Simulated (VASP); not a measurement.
Wanted: the native input for a VASP 6.6.1 run.

- Task: single point
- Functional: PBE0
- Potentials or basis: VASP PAW PBE potentials, release 64 (Li_sv, F)
- Cutoff: 650 eV
- k mesh: 6 × 6 × 6
- Occupations: gaussian, width 0.01 eV
- Spin: no spin polarisation
- Dipole correction: no
- Grid for exact exchange (PRECFOCK): Normal
- Further INCAR settings: ALGO = Normal; EDIFF = 1e-06; NBANDS = 12
- Share of exact exchange: 0.25

LiF:

```xyz
2
Lattice="0.0000 2.0336 2.0336 2.0336 0.0000 2.0336 2.0336 2.0336 0.0000" Properties=species:S:1:pos:R:3 pbc="T T T"
Li    0.0000    0.0000    0.0000
F     2.0336    2.0336    2.0336
```

The input as run:

POSCAR

```
LiF
1.0
    0.0000000000      2.0335666401      2.0335666401
    2.0335666401      0.0000000000      2.0335666401
    2.0335666401      2.0335666401      0.0000000000
Li F
1 1
Direct
    0.0000000000      0.0000000000      0.0000000000
    0.5000000000      0.5000000000      0.5000000000
```

INCAR.step1

```
PREC = Accurate
ENCUT = 650
EDIFF = 1E-5
ISMEAR = 0
SIGMA = 0.01
LREAL = False
LASPH = True
NELM = 120
ALGO = Normal
ISIF = 2
LWAVE = True
LCHARG = False
NBANDS = 12
GGA = PE
GGA_COMPAT = False
```

INCAR.step2

```
PREC = Accurate
ENCUT = 650
EDIFF = 1E-6
ISMEAR = 0
SIGMA = 0.01
LREAL = False
LASPH = True
NELM = 120
ALGO = Normal
ISIF = 2
LWAVE = False
LCHARG = False
GGA = PE
LHFCALC = True
AEXX = 0.25
PRECFOCK = Normal
NBANDS = 12
ISTART = 1
GGA_COMPAT = False
```

KPOINTS

```
regular mesh
0
Gamma
  6 6 6
```

Potentials or basis: VASP PAW PBE potentials, release 64 (Li_sv, F).

Command:

```console
$ cat potpaw_PBE.64/Li_sv/POTCAR potpaw_PBE.64/F/POTCAR > POTCAR
$ cp INCAR.step1 INCAR
$ mpirun -np 1 vasp_std > vasp.out
$ cp INCAR.step2 INCAR
$ mpirun -np 1 vasp_std > vasp.out
```

Results of the run:

```
Pressure               : -3.8 GPa
Band gap on the k mesh : 11.88 eV
```

Caveat: the k points lie up to 0.45 Å⁻¹ apart; the PAW data sets were made with another functional, which shifts forces and pressure a little.

Wall time 7.6 min on 1 thread of Intel Xeon 8481C (shared host), peak memory 0.14 GiB.
